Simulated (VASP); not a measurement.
Crystal: TaBe.

```xyz
4
Lattice="0.0000 2.9655 2.9655 2.9655 0.0000 2.9655 2.9655 2.9655 0.0000" Properties=species:S:1:pos:R:3 pbc="T T T"
Ta    2.9655    2.9655    2.9655
Ta    4.4483    4.4483    4.4483
Be    0.0000    0.0000    0.0000
Be    1.4828    1.4828    1.4828
```

| Item | Value |
| --- | --- |
| Program | VASP 6.6.1 |
| Task | relaxation of cell and atoms |
| Functional | PBE |
| Potentials or basis | VASP PAW PBE potentials, release 64 (Ta_pv, Be) |
| Cutoff | 600 eV |
| k mesh | 6 × 6 × 6 |
| Occupations | gaussian, width 0.1 eV |
| Spin | no spin polarisation |

At the start: pressure 17.1 GPa; volume 13.04 Å³/atom.

Q: Where does the relaxation end?

A: Over 3 steps the energy falls by 67.7 meV/atom and the volume is 14.43 Å³/atom (+10.7 %); space group Fd-3m (No. 227, to 0.1 Å) before and after.

Step by step:
| step | energy change (eV) | largest force (eV/Å) | pressure (GPa) | volume (Å³) |
| --- | --- | --- | --- | --- |
| 1 | 0.0000 | 0.0000 | 17.11 | 52.16 |
| 2 | -0.0581 | 0.0000 | -11.00 | 63.39 |
| 3 | -0.2707 | 0.0000 | -0.17 | 57.74 |

Final structure:
```xyz
4
Lattice="0.0000 3.0677 3.0677 3.0677 0.0000 3.0677 3.0677 3.0677 0.0000" Properties=species:S:1:pos:R:3 pbc="T T T"
Ta    3.0677    3.0677    3.0677
Ta    4.6016    4.6016    4.6016
Be    0.0000    0.0000    0.0000
Be    1.5338    1.5338    1.5338
```

Time and hardware: the PBE cell relaxation behind this (4 atoms in its input) took 2 min on one MPI rank of virtual AMD Turin. Command: `mpirun -np 1 vasp_std > vasp.out`. The host was shared with other jobs, which can slow a run.
